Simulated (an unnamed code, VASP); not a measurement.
**One calculation of Si3Te, two programs**

```
Si Te
1.0
     6.27737    0.00000    0.00000
    -3.13868    5.43636    0.00000
     0.00000    0.00000    5.06715
Si Te
6 2
Direct
  0.83300 0.66600 0.25000
  0.16700 0.83300 0.75000
  0.33400 0.16700 0.25000
  0.16700 0.33400 0.75000
  0.83300 0.16700 0.25000
  0.66600 0.83300 0.75000
  0.33333 0.66667 0.25000
  0.66667 0.33333 0.75000
```

Change from the starting cell: species swapped into the Ti3Ga type (P6_3/mmc, No. 194).

Alike in both runs: task single point; functional PBE; k mesh 3 × 3 × 4; occupations gaussian, width 0.1 eV; no spin polarisation.

|  | VASP | unnamed code |
| --- | --- | --- |
| version | VASP 6.6.1 | unnamed code |
| potentials or method | VASP PAW PBE potentials, release 64 (Si, Te) | scalar-relativistic, plane waves, PAW |
| plane-wave cutoff (eV) | 520 | 420 |
| valence electrons in the cell | 36 | 56 |

|  | VASP | unnamed code | unnamed code less VASP |
| --- | --- | --- | --- |
| gap on the k mesh at the Fermi level (eV) | none | none | - |
| pressure (GPa) | -6.3 | -6.3 | +0.02 |
| traceless stress, the component that is largest in VASP (GPa) | -6.91 | -6.91 | -0.002 |
| rms of the force components (eV/Å) | 0.122 | 0.123 | +0.0012 |

Atom by atom the forces differ by 0.001 eV/Å (rms over components). A gap of «none» marks a metal or a gap that the smearing closes. The functional is the same, so the differences come from potentials, cutoffs and numerics. VASP's potentials hold 36 valence electrons a cell and the unnamed code's 56, so a difference there can come from the potentials and not from the codes.

The k mesh is coarse, so the values compare programs but aren't converged. Spin-orbit coupling is off throughout.

Time and hardware:

- unnamed code: 3 s of wall time on 1 thread of an Arm Neoverse V2, started by `dft run input.yaml --threads 1 --pin off --max-ram 2560MiB --backend cpu --events-out ev --progress --plain --runs-dir out`.

Each time is that of a single run on a host shared with other jobs, which can slow it. A run may also have computed things that aren't shown. The unnamed code was a development build. These times show the scale of the cost.
